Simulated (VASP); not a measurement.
# Ge (P6/mmm) in VASP: a series of runs

Ge is run at these levels: PBE+D3(BJ); tasks: single point.

Program: VASP 6.6.1. These are calculated values, not measurements. Logs are shortened: lines on timing, memory, paths and dates and some standing lists are left out, and cuts for length are marked.

### 1 The cell of the first run

Symmetry: P6/mmm, No. 191, hexagonal system. The conventional cell has a = 4.366 Å, b = 4.366 Å, c = 2.763 Å, α = 90.00°, β = 90.00°, γ = 120.00°. Ge (site symmetry -6m2) has 5 Ge at 2.52 to 2.76 Å within 3.3 Å.

This isn't the form of Ge at room conditions, which is diamond.

### 2 Single point, PBE+D3(BJ)

Input file INCAR:

```
ALGO = Normal ; EDIFF = 1E-6
ENCUT = 520 ; GGA = PE
ISIF = 2 ; ISMEAR = 0
IVDW = 12 ; LASPH = T
LCHARG = T ; LELF = T
LREAL = F ; LVHAR = T
LWAVE = F ; NBANDS = 21
NELM = 80 ; PREC = Accurate
SIGMA = 0.1
```

Input file KPOINTS:

```
k-points
0
Gamma
  12 12 14
```

Input file POSCAR:

```
Ge
1.0
    4.3660125464      0.0000000000      0.0000000000
   -2.1830062732      3.7810777784      0.0000000000
    0.0000000000      0.0000000000      2.7634932147
Ge
2
Direct
    0.3333333333      0.6666666667      0.0000000000
    0.6666666667      0.3333333333      0.0000000000
```

Potentials or basis: VASP PAW PBE potentials, release 64 (Ge_d).

Run with:

```sh
$ cat potpaw_PBE.64/Ge_d/POTCAR > POTCAR
$ mpirun -np 1 vasp_std > vasp.out
```

OUTCAR:

```text
EDIFF = 1E-6
   ENCUT = 520
   GGA = PE
   ISIF = 2
   ISMEAR = 0
   IVDW = 12
   LASPH = T
   LREAL = F
   NELM = 80
   PREC = Accurate
 IVDW          = 12

 ion  position               nearest neighbor table
   1  0.333  0.667  0.000-   2 2.52   2 2.52   2 2.52
   2  0.667  0.333  0.000-   1 2.52   1 2.52   1 2.52

  LATTYP: Found a hexagonal cell.
 ALAT       =     4.3660125464
 C/A-ratio  =     0.6329558574

  Lattice vectors:

 A1 = (   4.3660125464,   0.0000000000,   0.0000000000)
 A2 = (  -2.1830062732,   3.7810777784,   0.0000000000)
 A3 = (   0.0000000000,   0.0000000000,   2.7634932147)

Analysis of symmetry for initial positions (statically):
=====================================================================
 Subroutine PRICEL returns:
 Original cell was already a primitive cell.

 Routine SETGRP: Setting up the symmetry group for a
 hexagonal supercell.

 Subroutine GETGRP returns: Found 24 space group operations
 (whereof 24 operations were pure point group operations)
 out of a pool of 24 trial point group operations.

The static configuration has the point symmetry D_6h.

Analysis of symmetry for dynamics (positions and initial velocities):
=====================================================================
 Subroutine PRICEL returns:
 Original cell was already a primitive cell.

 Routine SETGRP: Setting up the symmetry group for a
 hexagonal supercell.

 Subroutine GETGRP returns: Found 24 space group operations
 (whereof 24 operations were pure point group operations)
 out of a pool of 24 trial point group operations.

The dynamic configuration has the point symmetry D_6h.

 Subroutine INISYM returns: Found 24 space group operations
 (whereof 24 operations are pure point group operations),
 and found     1 'primitive' translations

----------------------------------------------------------------------------------------

                                     Primitive cell

  volume of cell :      45.6204

  direct lattice vectors                    reciprocal lattice vectors
     4.366012546  0.000000000  0.000000000     0.229041944  0.132237428  0.000000000
    -2.183006273  3.781077778  0.000000000     0.000000000  0.264474856  0.000000000
     0.000000000  0.000000000  2.763493215     0.000000000  0.000000000  0.361860849

[... 77 lines left out ...]
   ISPIN  =      1    spin polarized calculation?
   LNONCOLLINEAR =      F non collinear calculations
   LSORBIT =      F    spin-orbit coupling
   LASPH  =      T    aspherical Exc in radial PAW
   ENCUT  =  520.0 eV  38.22 Ry    6.18 a.u.   8.12  8.12  5.14*2*pi/ulx,y,z
   NELM   =     80;   NELMIN=  2; NELMDL= -5     # of ELM steps
   EDIFF  = 0.1E-05   stopping-criterion for ELM
   LREAL  =      F    real-space projection
   EDIFFG = 0.1E-04   stopping-criterion for IOM
   NSW    =      0    number of steps for IOM
   IBRION =     -1    ionic relax: 0-MD 1-quasi-New 2-CG
   NFREE  =      0    steps in history (QN), initial steepest desc. (CG)
   ISIF   =      2    stress and relaxation
   ISYM   =      2    0-nonsym 1-usesym 2-fastsym
   POTIM  = 0.5000    time-step for ionic-motion
   TEBEG  =    0.0;   TEEND  =   0.0 temperature during run
   PSTRESS=    0.0 pullay stress
   NELECT =      28.0000    total number of electrons
   NUPDOWN=      -1.0000    fix difference up-down
   EMIN   =  10.00;   EMAX   =-10.00  energy-range for DOS
   EFERMI =   0.00;   METHOD = LEGACY
   ISMEAR =     0;   SIGMA  =   0.10  broadening in eV -4-tet -1-fermi 0-gaus
   EFERMI_NEDOS =   21; number of points for ismear=-14 and -15
   IALGO  =     38    algorithm
   IMIX   =      4    mixing-type and parameters
     AMIX     =   0.40;   BMIX     =  1.00
     AMIX_MAG =   1.60;   BMIX_MAG =  1.00
  volume/ion in A,a.u.               =      22.81       153.93
  Fermi-wavevector in a.u.,A,eV,Ry     =   1.391259  2.629097 26.335441  1.935600
  Thomas-Fermi vector in A             =   2.515115
   LORBIT       =      0    0 simple, 1 ext, 2 COOP (PROOUT), +10 PAW based schemes
   GGA     = PE    functional components
   LHFCALC =     F    Hartree Fock is set to
   AEXX    =    0.0000 exact exchange contribution
   IVDW    =    12    specifies the selected vdW correction
   LEPSILON=     F    determine dielectric tensor
   LRPA    =     F    only Hartree local field effects (RPA)
 non-spin polarized calculation
 Gauss-broadening in eV      SIGMA  =   0.10
  energy-cutoff  :      520.00
  volume of cell :       45.62
 maximum number of plane-waves:      1254
   NGX = 17   NGY = 17   NGZ = 11

 number of electron      28.0000023 magnetization

 Free energy of the ion-electron system (eV)
  ---------------------------------------------------
  ext. energy  EPLUGINS =         0.00000000
  ---------------------------------------------------
  free energy    TOTEN  =        -8.45581727 eV

  energy without entropy =       -8.45063283  energy(sigma->0) =       -8.45322505

 E-fermi :   4.6042     XC(G=0):  -9.9656

 val. band max:        4.5882480334   @ k =   0.1667   0.1667   0.0714
 cond. band min:       4.6071742321   @ k =   0.1667   0.0000   0.2857
 fundamental gap:      0.0189261987
 Fermi energy:         4.6041940245

 k-point     1 :       0.0000    0.0000    0.0000
  band No.  band energies     occupation
      1     -20.0033      2.00000
      2     -19.8752      2.00000
      3     -19.8752      2.00000
      4     -19.8575      2.00000
      5     -19.8259      2.00000
      6     -19.8259      2.00000
[... 565 lines left out ...]
     20      16.3882      0.00000
     21      16.9124      0.00000

 [... further k-points ...]

------------------------ aborting loop because EDIFF is reached ----------------------------------------

 Edisp (eV)   -0.57688

 E8    (eV) :    -0.2555

  FORCE on cell =-STRESS in cart. coord.  units (eV):
  Direction    XX          YY          ZZ          XY          YZ          ZX
  --------------------------------------------------------------------------------------
  -------------------------------------------------------------------------------------
  Total       0.00763     0.00763     0.01277     0.00000     0.00000     0.00000
  in kB       0.26800     0.26800     0.44846     0.00000     0.00000     0.00000
  external pressure =        0.33 kB  Pullay stress =        0.00 kB

 VOLUME and BASIS-vectors are now :
 -----------------------------------------------------------------------------
  energy-cutoff  :      520.00
  volume of cell :       45.62
      direct lattice vectors                 reciprocal lattice vectors
     4.366012546  0.000000000  0.000000000     0.229041944  0.132237428  0.000000000
    -2.183006273  3.781077778  0.000000000     0.000000000  0.264474856  0.000000000
     0.000000000  0.000000000  2.763493215     0.000000000  0.000000000  0.361860849

 POSITION                                       TOTAL-FORCE (eV/Angst)
 -----------------------------------------------------------------------------------
     -0.00000      2.52072      0.00000         0.000000     -0.000000     -0.000000
      2.18301      1.26036      0.00000        -0.000000      0.000000      0.000000
 -----------------------------------------------------------------------------------
    total drift:                               -0.000000      0.000000     -0.000000

  FREE ENERGIE OF THE ION-ELECTRON SYSTEM (eV)
  ---------------------------------------------------
  free  energy   TOTEN  =        -9.0326935839 eV

  energy  without entropy=       -9.0275091482  energy(sigma->0) =       -9.03010137
```

Run time: 2.8 min. Hardware: 1 thread of AMD EPYC 7R13, shared host; peak memory 0.22 GiB.

Results:

| Property | Result |
| --- | --- |
| Free energy | -9.0327 eV |
| Pressure | 0.0 GPa |
| Band gap on the k mesh | zero (bands 14 and 15 overlap by 5.19 eV) |
| Dispersion energy per atom | -0.288 eV |

### 3 Single point, PBE+D3(BJ)

Input file INCAR:

```
ALGO = Normal
EDIFF = 1E-6
ENCUT = 520
GGA = PE
ISIF = 2
ISMEAR = 0
IVDW = 12
LASPH = True
LCHARG = True
LELF = True
LREAL = False
LVHAR = True
LWAVE = False
NBANDS = 21
NELM = 80
PREC = Accurate
SIGMA = 0.1
```

Input file KPOINTS:

```
k-points
0
Gamma
  12 12 16
```

Input file POSCAR:

```
Ge
1.0
    4.3767187683      0.0000000000      0.0000000000
   -2.1883593841      3.7903496385      0.0000000000
    0.0000000000      0.0000000000      2.7462861579
Ge
2
Direct
    0.3333333333      0.6666666667      0.0000000000
    0.6666666667      0.3333333333      0.0000000000
```

Potentials or basis: VASP PAW PBE potentials, release 64 (Ge_d).

Run with:

```sh
$ cat potpaw_PBE.64/Ge_d/POTCAR > POTCAR
$ mpirun -np 1 vasp_std > vasp.out
```

OUTCAR:

```text
EDIFF = 1E-6
   ENCUT = 520
   GGA = PE
   ISIF = 2
   ISMEAR = 0
   IVDW = 12
   LASPH = True
   LREAL = False
   NELM = 80
   PREC = Accurate
 IVDW          = 12

 ion  position               nearest neighbor table
   1  0.333  0.667  0.000-   2 2.53   2 2.53   2 2.53
   2  0.667  0.333  0.000-   1 2.53   1 2.53   1 2.53

  LATTYP: Found a hexagonal cell.
 ALAT       =     4.3767187683
 C/A-ratio  =     0.6274760393

  Lattice vectors:

 A1 = (   4.3767187683,   0.0000000000,   0.0000000000)
 A2 = (  -2.1883593841,   3.7903496385,   0.0000000000)
 A3 = (   0.0000000000,   0.0000000000,   2.7462861579)

Analysis of symmetry for initial positions (statically):
=====================================================================
 Subroutine PRICEL returns:
 Original cell was already a primitive cell.

 Routine SETGRP: Setting up the symmetry group for a
 hexagonal supercell.

 Subroutine GETGRP returns: Found 24 space group operations
 (whereof 24 operations were pure point group operations)
 out of a pool of 24 trial point group operations.

The static configuration has the point symmetry D_6h.

Analysis of symmetry for dynamics (positions and initial velocities):
=====================================================================
 Subroutine PRICEL returns:
 Original cell was already a primitive cell.

 Routine SETGRP: Setting up the symmetry group for a
 hexagonal supercell.

 Subroutine GETGRP returns: Found 24 space group operations
 (whereof 24 operations were pure point group operations)
 out of a pool of 24 trial point group operations.

The dynamic configuration has the point symmetry D_6h.

 Subroutine INISYM returns: Found 24 space group operations
 (whereof 24 operations are pure point group operations),
 and found     1 'primitive' translations

----------------------------------------------------------------------------------------

                                     Primitive cell

  volume of cell :      45.5589

  direct lattice vectors                    reciprocal lattice vectors
     4.376718768  0.000000000  0.000000000     0.228481667  0.131913952  0.000000000
    -2.188359384  3.790349638  0.000000000     0.000000000  0.263827904  0.000000000
     0.000000000  0.000000000  2.746286158     0.000000000  0.000000000  0.364128114

  length of vectors
     4.376718768  4.376718768  2.746286158     0.263827904  0.263827904  0.364128114

  position of ions in fractional coordinates (direct lattice)
     0.333333333  0.666666667  0.000000000
     0.666666667  0.333333333  0.000000000

  ion indices of the primitive-cell ions
   primitive index   ion index
                 1           1
                 2           2

----------------------------------------------------------------------------------------

 KPOINTS: k-points

Automatic generation of k-mesh.
 Grid dimensions read from file:
 generate k-points for:   12   12   16

 Generating k-lattice:

  Cartesian coordinates                     Fractional coordinates (reciprocal lattice)
     0.019040139  0.010992829  0.000000000     0.083333333  0.000000000  0.000000000
     0.000000000  0.021985659  0.000000000     0.000000000  0.083333333  0.000000000
     0.000000000  0.000000000  0.022758007     0.000000000  0.000000000  0.062500000

  Length of vectors
     0.021985659  0.021985659  0.022758007

  Shift w.r.t. Gamma in fractional coordinates (k-lattice)
     0.000000000  0.000000000  0.000000000

 Subroutine IBZKPT returns following result:
 ===========================================

 Found    171 irreducible k-points:

 Following reciprocal coordinates:
            Coordinates               Weight
  0.000000  0.000000  0.000000      1.000000
  0.083333  0.000000  0.000000      6.000000
  0.166667  0.000000  0.000000      6.000000
  0.250000 -0.000000  0.000000      6.000000
  0.333333  0.000000  0.000000      6.000000
  0.416667 -0.000000  0.000000      6.000000
[... 16 lines left out ...]
  0.250000 -0.000000  0.062500     12.000000
  0.333333  0.000000  0.062500     12.000000
 [... further k-points ...]
   k-points           NKPTS =    171   k-points in BZ     NKDIM =    171   number of bands    NBANDS=     21
   number of dos      NEDOS =    301   number of ions     NIONS =      2
   total plane-waves  NPLWV =  25920
   dimension x,y,z NGX =    36 NGY =   36 NGZ =   20
   dimension x,y,z NGXF=    72 NGYF=   72 NGZF=   40
   ions per type =               2
   NGX,Y,Z   is equivalent  to a cutoff of  13.67, 13.67, 12.11 a.u.
   NGXF,Y,Z  is equivalent  to a cutoff of  27.35, 27.35, 24.21 a.u.
 SYSTEM =  unknown system
   PREC   = accura    normal or accurate (medium, high low for compatibility)
   ISTART =      0    job   : 0-new  1-cont  2-samecut
   ICHARG =      2    charge: 1-file 2-atom 10-const
   ISPIN  =      1    spin polarized calculation?
   LNONCOLLINEAR =      F non collinear calculations
   LSORBIT =      F    spin-orbit coupling
   LASPH  =      T    aspherical Exc in radial PAW
   ENCUT  =  520.0 eV  38.22 Ry    6.18 a.u.   8.14  8.14  5.11*2*pi/ulx,y,z
   NELM   =     80;   NELMIN=  2; NELMDL= -5     # of ELM steps
   EDIFF  = 0.1E-05   stopping-criterion for ELM
   LREAL  =      F    real-space projection
   EDIFFG = 0.1E-04   stopping-criterion for IOM
   NSW    =      0    number of steps for IOM
   IBRION =     -1    ionic relax: 0-MD 1-quasi-New 2-CG
   NFREE  =      0    steps in history (QN), initial steepest desc. (CG)
   ISIF   =      2    stress and relaxation
   ISYM   =      2    0-nonsym 1-usesym 2-fastsym
   POTIM  = 0.5000    time-step for ionic-motion
   TEBEG  =    0.0;   TEEND  =   0.0 temperature during run
   PSTRESS=    0.0 pullay stress
   NELECT =      28.0000    total number of electrons
   NUPDOWN=      -1.0000    fix difference up-down
   EMIN   =  10.00;   EMAX   =-10.00  energy-range for DOS
   EFERMI =   0.00;   METHOD = LEGACY
   ISMEAR =     0;   SIGMA  =   0.10  broadening in eV -4-tet -1-fermi 0-gaus
   EFERMI_NEDOS =   21; number of points for ismear=-14 and -15
   IALGO  =     38    algorithm
   IMIX   =      4    mixing-type and parameters
     AMIX     =   0.40;   BMIX     =  1.00
     AMIX_MAG =   1.60;   BMIX_MAG =  1.00
  volume/ion in A,a.u.               =      22.78       153.72
  Fermi-wavevector in a.u.,A,eV,Ry     =   1.391884  2.630279 26.359113  1.937340
  Thomas-Fermi vector in A             =   2.515680
   LORBIT       =      0    0 simple, 1 ext, 2 COOP (PROOUT), +10 PAW based schemes
   GGA     = PE    functional components
   LHFCALC =     F    Hartree Fock is set to
   AEXX    =    0.0000 exact exchange contribution
   IVDW    =    12    specifies the selected vdW correction
   LEPSILON=     F    determine dielectric tensor
   LRPA    =     F    only Hartree local field effects (RPA)
 non-spin polarized calculation
 Gauss-broadening in eV      SIGMA  =   0.10
  energy-cutoff  :      520.00
  volume of cell :       45.56
 maximum number of plane-waves:      1252
 NGX is ok and might be reduce to    36
   NGX = 17   NGY = 17   NGZ = 11

 number of electron      27.9999982 magnetization

 Free energy of the ion-electron system (eV)
  ---------------------------------------------------
  ext. energy  EPLUGINS =         0.00000000
  ---------------------------------------------------
  free energy    TOTEN  =        -8.46258313 eV

  energy without entropy =       -8.45918496  energy(sigma->0) =       -8.46088405

 E-fermi :   4.6317     XC(G=0):  -9.9751

 val. band max:        4.6258351686   @ k =   0.2500   0.1667   0.3750
 cond. band min:       4.6709412451   @ k =   0.0833   0.0000   0.5000
 fundamental gap:      0.0451060765
 Fermi energy:         4.6317068969

 k-point     1 :       0.0000    0.0000    0.0000
  band No.  band energies     occupation
      1     -20.0039      2.00000
      2     -19.8695      2.00000
      3     -19.8695      2.00000
      4     -19.8620      2.00000
      5     -19.8197      2.00000
      6     -19.8197      2.00000
[... 13 lines left out ...]
     20      16.7792      0.00000
     21      23.3000      0.00000
[... 529 lines left out ...]
 k-point    24 :       0.3333    0.0000    0.0625
  band No.  band energies     occupation
      1     -19.9847      2.00000
      2     -19.9430      2.00000
      3     -19.9224      2.00000
      4     -19.8345      2.00000
      5     -19.8280      2.00000
      6     -19.8092      2.00000
[... 13 lines left out ...]
     20      16.2689      0.00000
     21      16.8152      0.00000

 [... further k-points ...]

------------------------ aborting loop because EDIFF is reached ----------------------------------------

 Edisp (eV)   -0.57731

 E8    (eV) :    -0.2556

  FORCE on cell =-STRESS in cart. coord.  units (eV):
  Direction    XX          YY          ZZ          XY          YZ          ZX
  --------------------------------------------------------------------------------------
  -------------------------------------------------------------------------------------
  Total       0.02340     0.02340     0.02743     0.00000    -0.00000     0.00000
  in kB       0.82292     0.82292     0.96461     0.00000    -0.00000     0.00000
  external pressure =        0.87 kB  Pullay stress =        0.00 kB

 VOLUME and BASIS-vectors are now :
 -----------------------------------------------------------------------------
  energy-cutoff  :      520.00
  volume of cell :       45.56
      direct lattice vectors                 reciprocal lattice vectors
     4.376718768  0.000000000  0.000000000     0.228481667  0.131913952  0.000000000
    -2.188359384  3.790349638  0.000000000     0.000000000  0.263827904  0.000000000
     0.000000000  0.000000000  2.746286158     0.000000000  0.000000000  0.364128114

 POSITION                                       TOTAL-FORCE (eV/Angst)
 -----------------------------------------------------------------------------------
     -0.00000      2.52690      0.00000        -0.000000      0.000000      0.000000
      2.18836      1.26345      0.00000         0.000000     -0.000000      0.000000
 -----------------------------------------------------------------------------------
    total drift:                                0.000000      0.000000      0.000000

  FREE ENERGIE OF THE ION-ELECTRON SYSTEM (eV)
  ---------------------------------------------------
  free  energy   TOTEN  =        -9.0398919990 eV

  energy  without entropy=       -9.0364938226  energy(sigma->0) =       -9.03819291
```

OSZICAR:

```text
N       E                     dE             d eps       ncg     rms          rms(c)
DAV:   1     0.189134024245E+03    0.18913E+03   -0.14848E+04  7994   0.363E+03
DAV:   2     0.189476088138E+02   -0.17019E+03   -0.16491E+03  7225   0.606E+02
DAV:   3    -0.762236014164E+01   -0.26570E+02   -0.26340E+02  8401   0.142E+02
DAV:   4    -0.849697137578E+01   -0.87461E+00   -0.87414E+00  7955   0.300E+01
DAV:   5    -0.851151185485E+01   -0.14540E-01   -0.14540E-01  8275   0.431E+00    0.244E+00
DAV:   6    -0.848021980380E+01    0.31292E-01   -0.14528E-02  9747   0.167E+00    0.142E+00
DAV:   7    -0.846174065084E+01    0.18479E-01   -0.22641E-02  9203   0.179E+00    0.117E-01
DAV:   8    -0.846240241569E+01   -0.66176E-03   -0.34919E-03  8079   0.846E-01    0.389E-02
DAV:   9    -0.846255053626E+01   -0.14812E-03   -0.20543E-04  7927   0.175E-01    0.132E-02
DAV:  10    -0.846257974258E+01   -0.29206E-04   -0.37165E-05  8121   0.534E-02    0.530E-03
DAV:  11    -0.846258313253E+01   -0.33900E-05   -0.60213E-06  6479   0.250E-02    0.152E-03
DAV:  12    -0.846258313449E+01   -0.19572E-08   -0.46736E-07  5603   0.128E-02
   1 F= -.90398920E+01 E0= -.90381929E+01  d E =-.339818E-02
```

stdout:

```text
POSCAR found type information on POSCAR Ge
 POSCAR found :  1 types and       2 ions
 scaLAPACK will be used
 LDA part: xc-table for (Slater+PW92), standard interpolation
 POSCAR, INCAR and KPOINTS ok, starting setup
 FFT: planning ... GRIDC
 FFT: planning ... GRID_SOFT
 FFT: planning ... GRID
 WAVECAR not read
 entering main loop
```

It took 4.1 min on 1 thread of AMD EPYC 7R13, shared host; peak memory 0.23 GiB.

What came out:

```
Free energy                : -9.0399 eV
Pressure                   : 0.1 GPa
Band gap on the k mesh     : zero (bands 14 and 15 overlap by 4.97 eV)
Dispersion energy per atom : -0.289 eV
```
